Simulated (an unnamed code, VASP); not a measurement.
## One calculation of ScTeAs3, two programs

```
Sc Te As
1.0
     0.00000    5.12302    5.12302
     5.12302    0.00000    5.12302
     5.12302    5.12302    0.00000
Sc Te As
2 2 6
Cartesian
  5.1230 5.1230 5.1230
  0.0000 0.0000 0.0000
  7.6845 7.6845 7.6845
  2.5615 2.5615 2.5615
  2.5607 5.1230 5.1230
  5.1230 5.1230 2.5607
  7.6853 5.1230 5.1230
  5.1230 2.5607 5.1230
  5.1230 7.6853 5.1230
  5.1230 5.1230 7.6853
```

Change from the starting cell: species swapped into the CsTlCl3 type (Fm-3m, No. 225).

Alike in both runs: functional PBE; k mesh 4 × 4 × 4; occupations gaussian, width 0.1 eV; no spin polarisation.

The unnamed code relaxed the structure, and its values are those at the end. VASP's run is a single point on that final structure, the one shown.

```csv
,VASP,unnamed code
version,VASP 6.6.1,unnamed code
potentials or method,"VASP PAW PBE potentials, release 64 (Sc_sv, Te, As)","scalar-relativistic, plane waves, PAW"
plane-wave cutoff (eV),520,420
valence electrons in the cell,64,144
```

VASP gave:

- gap on the k mesh at the Fermi level (eV): none
- pressure (GPa): 0.1
- rms of the force components (eV/Å): 0.004

Question: Estimate the unnamed code's values.

Answer: gap on the k mesh at the Fermi level (eV): none; pressure (GPa): 0.0; rms of the force components (eV/Å): 0.004.

A gap of «none» marks a metal or a gap that the smearing closes. VASP's potentials hold 64 valence electrons a cell and the unnamed code's 144, so a difference there can come from the potentials and not from the codes.

Neither program's run includes spin-orbit coupling.

Time and hardware:

|  | unnamed code | VASP |
| --- | --- | --- |
| wall time | 115 s | not given |
| run on | 1 thread | 1 core |
| processor | Intel Xeon at 2.5 GHz (Skylake/Cascade Lake) | virtual AMD Turin |
| launch command | `dft run input.yaml --threads 1 --pin off --max-ram 2560MiB --backend cpu --events-out ev --progress --plain --runs-dir out` | `mpirun -np 1 vasp_std > vasp.out` |

Each run was timed once on a host shared with other jobs, which can slow it. The unnamed code's time covers its whole relaxation, of 5 steps. The unnamed code was a development build. These times show the scale of the cost.
